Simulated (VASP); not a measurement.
# HfN in VASP: single point with PBEsol

Aim: the single point of HfN with PBEsol.

Program: VASP 6.6.1. These are calculated values, not measurements. Logs are shortened: lines on timing, memory, paths and dates and some standing lists are left out, and cuts for length are marked.

## Step 1: The cell of the first run

The cell holds a slab with vacuum, 16 atoms: a = 6.203 Å, b = 6.203 Å, c = 24.794 Å, α = 90.00°, β = 90.00°, γ = 120.00°.

## Step 2: Single point, PBEsol

INCAR reads:

```
PREC     = Accurate       # precision mode
ENCUT    = 520            # plane-wave cutoff, eV
EDIFF    = 1E-6           # SCF threshold, eV
ISMEAR   = 1              # smearing method
SIGMA    = 0.1            # smearing width, eV
LREAL    = False          # projectors in reciprocal space
LASPH    = True           # aspherical terms in the spheres
NELM     = 120            # most SCF steps
ALGO     = Normal         # electronic algorithm
ISIF     = 2              # what is computed and relaxed
LWAVE    = False          # write WAVECAR
LCHARG   = False          # write CHGCAR
LDIPOL   = True         
IDIPOL   = 3            
DIPOL    = 0.5 0.5 0.661
GGA      = PS             # functional
NBANDS   = 74             # bands
GGA_COMPAT= False        
NELMDL   = -8
```

KPOINTS reads:

```
Automatic mesh
0
Gamma
  6 6 1
```

POSCAR reads:

```
HfN
1.0
    0.0000000288      6.2025420034      0.0000000000
   -5.3715589574     -3.1012709767      0.0000000000
    0.0000000000      0.0000000000     24.7941916680
N Hf
8 8
Direct
    0.3333333333      0.3333333333      0.5731434145
    0.3336098297      0.8279671186      0.5871750180
    0.8276906222      0.3330568369      0.5871750180
    0.8386995481      0.8389760445      0.5871750180
    0.6686094944      0.5003523973      0.6870703050
    0.6666666667      0.0000000000      0.6862683104
    0.1663142693      0.5015904303      0.6870703050
    0.1650762363     -0.0019428277      0.6870703050
    0.4965706102      0.1634067366      0.6349495155
    0.5032599301      0.6664972069      0.6349495155
    1.0001694597      0.1700960564      0.6349495155
    1.0000000000      0.6666666667      0.6337500989
    0.8327063620      0.3325014476      0.7393758182
    0.8331284190      0.8339603047      0.7393758182
    0.3333333333      0.3333333333      0.7402799009
    0.3341652191      0.8335382477      0.7393758182
```

Potentials or basis: VASP PAW PBE potentials, release 64 (N, Hf_pv).

The run is started by

```console
$ cat potpaw_PBE.64/N/POTCAR potpaw_PBE.64/Hf_pv/POTCAR > POTCAR
$ mpirun -np 1 vasp_std > vasp.out
```

OUTCAR:

```text
PREC = Accurate
   ENCUT = 520
   EDIFF = 1E-6
   ISMEAR = 1
   LREAL = False
   LASPH = True
   NELM = 120
   ISIF = 2
   GGA = PS
   NELMDL = -8

 ion  position               nearest neighbor table
   1  0.333  0.333  0.573-   9 2.36  11 2.36  10 2.36
   2  0.334  0.828  0.587-  12 2.13  10 2.14   9 2.16
   3  0.828  0.333  0.587-  12 2.13   9 2.14  11 2.16
   4  0.839  0.839  0.587-  12 2.13  11 2.14  10 2.16
   5  0.669  0.500  0.687-  10 2.20  13 2.20  14 2.21  12 2.22   9 2.22  15 2.23
   6  0.667  0.000  0.686-  11 2.20   9 2.20  10 2.20  14 2.22  13 2.22  16 2.22
   7  0.166  0.502  0.687-  11 2.20  16 2.20  13 2.21  12 2.22  10 2.22  15 2.23
   8  0.165  0.998  0.687-   9 2.20  14 2.20  16 2.21  12 2.22  11 2.22  15 2.23
   9  0.497  0.163  0.635-   3 2.14   2 2.16   6 2.20   8 2.20   5 2.22   1 2.36  12 3.08  10 3.10
                            11 3.10  11 3.10  10 3.10  12 3.12  16 3.14  13 3.16  15 3.17
  10  0.503  0.666  0.635-   2 2.14   4 2.16   6 2.20   5 2.20   7 2.22   1 2.36  12 3.08   9 3.10
                            11 3.10  11 3.10   9 3.10  12 3.12  14 3.14  16 3.16  15 3.17
  11  0.000  0.170  0.635-   4 2.14   3 2.16   6 2.20   7 2.20   8 2.22   1 2.36  12 3.08   9 3.10
                            10 3.10  10 3.10   9 3.10  12 3.12  13 3.14  14 3.16  15 3.17
  12  0.000  0.667  0.634-   4 2.13   2 2.13   3 2.13   8 2.22   5 2.22   7 2.22  10 3.08   9 3.08
                            11 3.08  11 3.12   9 3.12  10 3.12  14 3.18  13 3.18  16 3.18
  13  0.833  0.333  0.739-   5 2.20   7 2.21   6 2.22  14 3.09  16 3.09  15 3.10  15 3.10  14 3.11
                            16 3.11  11 3.14   9 3.16  12 3.18
  14  0.833  0.834  0.739-   8 2.20   5 2.21   6 2.22  13 3.09  16 3.09  15 3.10  15 3.10  13 3.11
                            16 3.11  10 3.14  11 3.16  12 3.18
  15  0.333  0.333  0.740-   7 2.23   8 2.23   5 2.23  14 3.10  16 3.10  13 3.10  13 3.10  16 3.10
                            14 3.10   9 3.17  11 3.17  10 3.17
  16  0.334  0.834  0.739-   7 2.20   8 2.21   6 2.22  14 3.09  13 3.09  15 3.10  15 3.10  14 3.11
                            13 3.11   9 3.14  10 3.16  12 3.18

  LATTYP: Found a hexagonal cell.
 ALAT       =     6.2025420034
 C/A-ratio  =     3.9974242261

  Lattice vectors:

 A1 = (   0.0000000288,   6.2025420034,   0.0000000000)
 A2 = (  -5.3715589574,  -3.1012709767,   0.0000000000)
 A3 = (   0.0000000000,   0.0000000000,  24.7941916680)

Analysis of symmetry for initial positions (statically):
=====================================================================
 Subroutine PRICEL returns:
 Original cell was already a primitive cell.

 Routine SETGRP: Setting up the symmetry group for a
 hexagonal supercell.

 Subroutine GETGRP returns: Found  3 space group operations
 (whereof  1 operations were pure point group operations)
 out of a pool of 24 trial point group operations.

The static configuration has the point symmetry C_1 .
 The point group associated with its full space group is C_3 .

Analysis of symmetry for dynamics (positions and initial velocities):
=====================================================================
 Subroutine PRICEL returns:
 Original cell was already a primitive cell.

 Routine SETGRP: Setting up the symmetry group for a
 hexagonal supercell.

 Subroutine GETGRP returns: Found  3 space group operations
 (whereof  1 operations were pure point group operations)
 out of a pool of 24 trial point group operations.

The dynamic configuration has the point symmetry C_1 .
 The point group associated with its full space group is C_3 .

 Subroutine INISYM returns: Found  3 space group operations
 (whereof  1 operations are pure point group operations),
 and found     1 'primitive' translations

----------------------------------------------------------------------------------------

                                     Primitive cell

  volume of cell :     826.0760

  direct lattice vectors                    reciprocal lattice vectors
     0.000000029  6.202542003  0.000000000    -0.093082846  0.161224221  0.000000000
    -5.371558957 -3.101270977  0.000000000    -0.186165694  0.000000001  0.000000000
     0.000000000  0.000000000 24.794191668     0.000000000  0.000000000  0.040332027

  length of vectors
     6.202542003  6.202542003 24.794191668     0.186165694  0.186165694  0.040332027

  position of ions in fractional coordinates (direct lattice)
     0.333333333  0.333333333  0.573143415
     0.333609830  0.827967119  0.587175018
     0.827690622  0.333056837  0.587175018
     0.838699548  0.838976045  0.587175018
     0.668609494  0.500352397  0.687070305
     0.666666667  0.000000000  0.686268310
[... 49 lines left out ...]
     0.000000000  0.000000000  0.000000000

 Subroutine IBZKPT returns following result:
 ===========================================

 Found      8 irreducible k-points:

 Following reciprocal coordinates:
            Coordinates               Weight
  0.000000  0.000000  0.000000      1.000000
  0.166667  0.000000  0.000000      6.000000
  0.333333  0.000000  0.000000      6.000000
  0.500000 -0.000000  0.000000      3.000000
  0.166667  0.166667  0.000000      6.000000
  0.333333  0.166667  0.000000      6.000000
 -0.333333  0.500000  0.000000      6.000000
  0.333333  0.333333  0.000000      2.000000
   k-points           NKPTS =      8   k-points in BZ     NKDIM =      8   number of bands    NBANDS=     74
   number of dos      NEDOS =    301   number of ions     NIONS =     16
   total plane-waves  NPLWV = 442368
   dimension x,y,z NGX =    48 NGY =   48 NGZ =  192
   dimension x,y,z NGXF=    96 NGYF=   96 NGZF=  384
   ions per type =               8   8
   NGX,Y,Z   is equivalent  to a cutoff of  12.87, 12.87, 12.87 a.u.
   NGXF,Y,Z  is equivalent  to a cutoff of  25.73, 25.73, 25.75 a.u.
 SYSTEM =  unknown system
   PREC   = accura    normal or accurate (medium, high low for compatibility)
   ISTART =      0    job   : 0-new  1-cont  2-samecut
   ICHARG =      2    charge: 1-file 2-atom 10-const
   ISPIN  =      1    spin polarized calculation?
   LNONCOLLINEAR =      F non collinear calculations
   LSORBIT =      F    spin-orbit coupling
   LASPH  =      T    aspherical Exc in radial PAW
   ENCUT  =  520.0 eV  38.22 Ry    6.18 a.u.  11.53 11.53 46.10*2*pi/ulx,y,z
   NELM   =    120;   NELMIN=  2; NELMDL= -8     # of ELM steps
   EDIFF  = 0.1E-05   stopping-criterion for ELM
   LREAL  =      F    real-space projection
   EDIFFG = 0.1E-04   stopping-criterion for IOM
   NSW    =      0    number of steps for IOM
   IBRION =     -1    ionic relax: 0-MD 1-quasi-New 2-CG
   NFREE  =      0    steps in history (QN), initial steepest desc. (CG)
   ISIF   =      2    stress and relaxation
   ISYM   =      2    0-nonsym 1-usesym 2-fastsym
   POTIM  = 0.5000    time-step for ionic-motion
   TEBEG  =    0.0;   TEEND  =   0.0 temperature during run
   PSTRESS=    0.0 pullay stress
   NELECT =     120.0000    total number of electrons
   NUPDOWN=      -1.0000    fix difference up-down
   EMIN   =  10.00;   EMAX   =-10.00  energy-range for DOS
   EFERMI =   0.00;   METHOD = LEGACY
   ISMEAR =     1;   SIGMA  =   0.10  broadening in eV -4-tet -1-fermi 0-gaus
   EFERMI_NEDOS =   21; number of points for ismear=-14 and -15
   IALGO  =     38    algorithm
   IMIX   =      4    mixing-type and parameters
     AMIX     =   0.40;   BMIX     =  1.00
     AMIX_MAG =   1.60;   BMIX_MAG =  1.00
  volume/ion in A,a.u.               =      51.63       348.41
  Fermi-wavevector in a.u.,A,eV,Ry     =   0.860588  1.626275 10.076632  0.740612
  Thomas-Fermi vector in A             =   1.978115
   LORBIT       =      0    0 simple, 1 ext, 2 COOP (PROOUT), +10 PAW based schemes
   GGA     = PS    functional components
   LHFCALC =     F    Hartree Fock is set to
   AEXX    =    0.0000 exact exchange contribution
   IVDW    =     0    specifies the selected vdW correction
   LEPSILON=     F    determine dielectric tensor
   LRPA    =     F    only Hartree local field effects (RPA)
 non-spin polarized calculation
 Methfessel and Paxton  Order N= 1 SIGMA  =   0.10
  energy-cutoff  :      520.00
  volume of cell :      826.08
 maximum number of plane-waves:     22304
 NGX is ok and might be reduce to    48
   NGX = 23   NGY = 23   NGZ = 93

 dipolmoment           0.000000      0.000000      0.092987 electrons x Angstroem

 number of electron     119.9999995 magnetization

 dipolmoment           0.000000      0.000000     -0.635239 electrons x Angstroem

 Free energy of the ion-electron system (eV)
  ---------------------------------------------------
  ext. energy  EPLUGINS =         0.00000000
  ---------------------------------------------------
  free energy    TOTEN  =      -162.07104560 eV

  energy without entropy =     -162.06772050  energy(sigma->0) =     -162.06993723

 E-fermi :  -3.4739     XC(G=0):  -3.6945

 val. band max:       -3.4822587526   @ k =   0.1667   0.1667   0.0000
 cond. band min:      -3.4705185548   @ k =   0.1667   0.0000   0.0000
 fundamental gap:      0.0117401978
 Fermi energy:        -3.4739370620

 k-point     1 :       0.0000    0.0000    0.0000
  band No.  band energies     occupation
      1     -34.7097      2.00000
      2     -34.7097      2.00000
      3     -34.7064      2.00000
      4     -34.6225      2.00000
      5     -34.4444      2.00000
      6     -34.4171      2.00000
[... 589 lines left out ...]
     71      -0.1724      0.00000
     72      -0.0819      0.00000
 [bands above 72 left out]

------------------------ aborting loop because EDIFF is reached ----------------------------------------

 vacuum level on the upper side and lower side of the slab       (xc-potential included)        -1.694         1.652

  FORCE on cell =-STRESS in cart. coord.  units (eV):
  Direction    XX          YY          ZZ          XY          YZ          ZX
  --------------------------------------------------------------------------------------
  -------------------------------------------------------------------------------------
  Total        8.5426463      8.5426463     -8.3974802      0.0000000     -0.0000000      0.0000000
  in kB       16.5684924     16.5684924    -16.2869423      0.0000001     -0.0000000      0.0000000
  external PRESSURE =       5.6166809 kB  Pullay stress =       0.0000000 kB

 VOLUME and BASIS-vectors are now :
 -----------------------------------------------------------------------------
  energy-cutoff  :      520.00
  volume of cell :      826.08
      direct lattice vectors                 reciprocal lattice vectors
     0.000000029  6.202542003  0.000000000    -0.093082846  0.161224221  0.000000000
    -5.371558957 -3.101270977  0.000000000    -0.186165694  0.000000001  0.000000000
     0.000000000  0.000000000 24.794191668     0.000000000  0.000000000  0.040332027

 POSITION                                       TOTAL-FORCE (eV/Angst)
 -----------------------------------------------------------------------------------
     -1.79052      1.03376     14.21063        -0.000000      0.000000      4.536042
     -4.44747     -0.49852     14.55853        -0.281138      0.085418      3.399583
     -1.78903      4.10089     14.55853         0.214543      0.200763      3.399583
     -4.50661      2.60018     14.55853         0.066595     -0.286182      3.399583
     -2.68767      2.59535     17.03535         0.178413     -0.218096      1.489837
      0.00000      4.13503     17.01547        -0.000000     -0.000000      1.113618
[... 8 lines left out ...]
     -1.79052      1.03376     18.35464        -0.000000     -0.000000      0.188838
     -4.47740     -0.51235     18.33223         0.042227     -0.026302      0.370866
 -----------------------------------------------------------------------------------
    total drift:                               -0.000002     -0.000001      0.000036

  FREE ENERGIE OF THE ION-ELECTRON SYSTEM (eV)
  ---------------------------------------------------
  free  energy   TOTEN  =      -162.0710455956 eV

  energy  without entropy=     -162.0677205032  energy(sigma->0) =     -162.06993723

 vacuum level on the upper side and lower side of the slab         1.221         4.617
```

Run time: 57 min. Hardware: 1 thread of Oxide Virtual Turin-like, shared host; peak memory 0.98 GiB.

Results:

* Free energy: -162.0710 eV
* Largest force: 5.597 eV/Å
* Band gap on the k mesh: zero (bands 60 and 61 overlap by 0.07 eV)

Forces in eV/Å, atoms in the order of the input:
```
N    0.000  0.000  4.536
N   -0.281  0.085  3.400
N    0.215  0.201  3.400
N    0.067 -0.286  3.400
N    0.178 -0.218  1.490
N    0.000  0.000  1.114
N    0.100  0.264  1.490
N   -0.278 -0.045  1.490
Hf  -0.119  0.368 -5.583
Hf  -0.259 -0.287 -5.583
Hf   0.378 -0.081 -5.583
Hf   0.000  0.000 -4.869
Hf  -0.044 -0.023  0.371
Hf   0.002  0.050  0.371
Hf   0.000  0.000  0.189
Hf   0.042 -0.026  0.371
```

Levels at points of the mesh, in eV from the Fermi level:
```csv
k point,band 57,band 58,band 59,band 60,band 61,band 62,band 63,band 64
"(0.00, 0.00, 0.00)",-0.05,-0.05,0.01,0.01,0.46,0.47,0.47,0.80
"(0.50, 0.00, 0.00)",-0.45,-0.31,-0.26,-0.12,-0.02,0.02,0.06,0.15
```

Caveat: the PAW data sets were made with another functional, which shifts forces and pressure a little; spin-orbit coupling is left out, which moves the levels of the heavy elements.
